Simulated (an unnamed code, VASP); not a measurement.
Two plane-wave programs on MnS

Contents of INCAR:

```
SYSTEM = MnS
  PREC = Accurate
  ENCUT = 500
  EDIFF = 1E-6
  ISMEAR = 0
  SIGMA = 0.05
  LREAL = .FALSE.
  LASPH = .TRUE.
  NELM = 120
  ALGO = Normal
  ISIF = 2
  LWAVE = .FALSE.
  LCHARG = .FALSE.
  GGA = PE
  NBANDS = 16
  GGA_COMPAT = .FALSE.
```

KPOINTS

```
regular mesh
0
G
  10 10 10
  0 0 0
```

POSCAR

```
MnS
1.0
    0.0000000000      2.6100753050      2.6100753050
    2.6100753050      0.0000000000      2.6100753050
    2.6100753050      2.6100753050      0.0000000000
Mn S
1 1
Direct
    0.0000000000      0.0000000000      0.0000000000
    0.2500000000      0.2500000000      0.2500000000
```

Input for the unnamed code:

```yaml
crystal:
  lattice:
    - [0.0, 2.610075305, 2.610075305]
    - [2.610075305, 0.0, 2.610075305]
    - [2.610075305, 2.610075305, 0.0]
  atoms:
    - { symbol: Mn, position: [0.0, 0.0, 0.0] }
    - { symbol: S, position: [0.25, 0.25, 0.25] }
basis:
  ecutwfc: 420
  ecutrho_ratio: 4
kpoints:
  mp_grid: { grid: [10, 10, 10] }
hamiltonian:
  xc: pbe
scf:
  occupations: { method: gaussian, width: 0.05 }
output:
  forces: true
  stress: true
  eigenvalues: true
```

Alike in both runs: task single point; functional PBE; k mesh 10 × 10 × 10; occupations gaussian, width 0.05 eV; no spin polarisation.

|  | VASP | unnamed code |
| --- | --- | --- |
| version | VASP 6.6.1 | unnamed code |
| potentials or method | VASP PAW PBE potentials, release 64 (Mn_pv, S) | scalar-relativistic, plane waves, PAW |
| plane-wave cutoff (eV) | 500 | 420 |
| valence electrons in the cell | 19 | 21 |

|  | VASP | unnamed code | unnamed code less VASP |
| --- | --- | --- | --- |
| gap on the k mesh at the Fermi level (eV) | none | none | - |
| pressure (GPa) | -13.8 | -13.8 | -0.02 |

A gap of «none» marks a metal or a gap that the smearing closes. VASP's potentials hold 19 valence electrons a cell and the unnamed code's 21, so a difference there can come from the potentials and not from the codes.

Cost of the runs:

|  | unnamed code | VASP |
| --- | --- | --- |
| wall time | 1.2 s | not given |
| run on | 1 thread | 1 core |
| processor | Intel Xeon 6975P-C (Granite Rapids) | Intel Xeon 8259CL |
| launch command | `dft run input.yaml --threads 1 --pin off --max-ram 2560MiB --backend cpu --events-out ev --progress --plain --runs-dir out` | `mpirun -np 1 vasp_std > vasp.out` |

Each time is that of a single run on a host shared with other jobs, which can slow it. A run may also have computed things that aren't shown. The unnamed code was a development build. These times show the scale of the cost.
